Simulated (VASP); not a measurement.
Runs of VASP 6.6.1 on EuO. It takes space group Fm-3m (No. 225, cubic). The conventional cell has a = 5.144 Å, b = 5.144 Å, c = 5.144 Å, α = 90.00°, β = 90.00°, γ = 90.00°. Within 3.4 Å of Eu (site symmetry m-3m) lie 6 O at 2.57 Å. O (site symmetry m-3m) has 6 Eu at 2.57 Å within 3.4 Å. 

| level | U | gap on the mesh (eV) | pressure (GPa) | moment (μB) |
| --- | --- | --- | --- | --- |
| PBEsol+U | Eu f U = 2.0 eV | none | -7.4 | 7.00 |
| PBEsol | - | none | (b) | (a) |
| PBEsol+U | Eu f U = 6.0 eV | - | -3.7 | 7.00 |
| PBEsol+U | Eu f U = 4.0 eV | none | -5.5 | 7.00 |

Alike in all rows: task single point; potentials or basis VASP PAW PBE potentials, release 64 (Eu, O); spin collinear, ferromagnetic start; cell as given; k mesh 7 × 7 × 7; cutoff (eV) 600; smearing methfessel-paxton 0.05 eV.

Question: Fill in the values left out.

Answer: (a) 6.97; (b) -9.5.

Caveats: the PAW data sets were made with another functional, which shifts forces and pressure a little; spin-orbit coupling is left out, which moves the levels of the heavy elements; a cell with one magnetic atom can't hold antiferromagnetic order, which such compounds often take; without U or exact exchange the f levels are misplaced, which can close gaps and shift moments and volumes (some runs).

A k mesh can miss the band edges, and the runs leave out spin-orbit coupling on Eu.

A gap of «none» marks levels without a gap at the run's occupations.

Wall times with 2 atoms in the input: PBEsol+U single point (3 runs), 96 s to 1.7 min each; PBEsol single point, 1.8 min. They ran on one MPI rank of Intel Xeon Platinum 8175M (Skylake/Cascade Lake). Launch command: `mpirun -np 1 vasp_std > vasp.out`. This isn't a like-for-like benchmark. The hosts were shared with other jobs, which can slow a run.
